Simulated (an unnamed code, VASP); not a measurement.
Two plane-wave programs on Ru

```xyz
1
Lattice="-1.5142 1.5142 1.5142 1.5142 -1.5142 1.5142 1.5142 1.5142 -1.5142" Properties=species:S:1:pos:R:3 pbc="T T T"
Ru    0.0000    0.0000    0.0000
```

Alike in both runs: functional PBE; dispersion D3(BJ); k mesh 20 × 20 × 20; occupations gaussian, width 0.1 eV; no spin polarisation.

The unnamed code relaxed the structure, and its values are those at the end. VASP's run is a single point on that final structure, the one shown.

|  | VASP | unnamed code |
| --- | --- | --- |
| version | VASP 6.6.1 | unnamed code |
| potentials or method | VASP PAW PBE potentials, release 64 (Ru_pv) | scalar-relativistic, plane waves, PAW |
| plane-wave cutoff (eV) | 500 | 420 |
| valence electrons in the cell | 14 | 16 |

```csv
,VASP,unnamed code,unnamed code less VASP
gap on the k mesh at the Fermi level (eV),none,none,-
pressure (GPa),-0.1,0.0,+0.07
```

A gap of «none» marks a metal or a gap that the smearing closes. VASP's potentials hold 14 valence electrons a cell and the unnamed code's 16, so a difference there can come from the potentials and not from the codes.

Run times:

- unnamed code: 3.7 s of wall time on 2 threads of an Intel Xeon 6975P-C (Granite Rapids), started by `dft run input.yaml --threads 2 --pin off --max-ram 5120MiB --backend cpu --events-out ev --progress --plain --runs-dir out`.

Each time is that of a single run on a host shared with other jobs, which can slow it. The unnamed code's time covers its whole relaxation, of 5 steps. The unnamed code was a development build. These times show the scale of the cost.
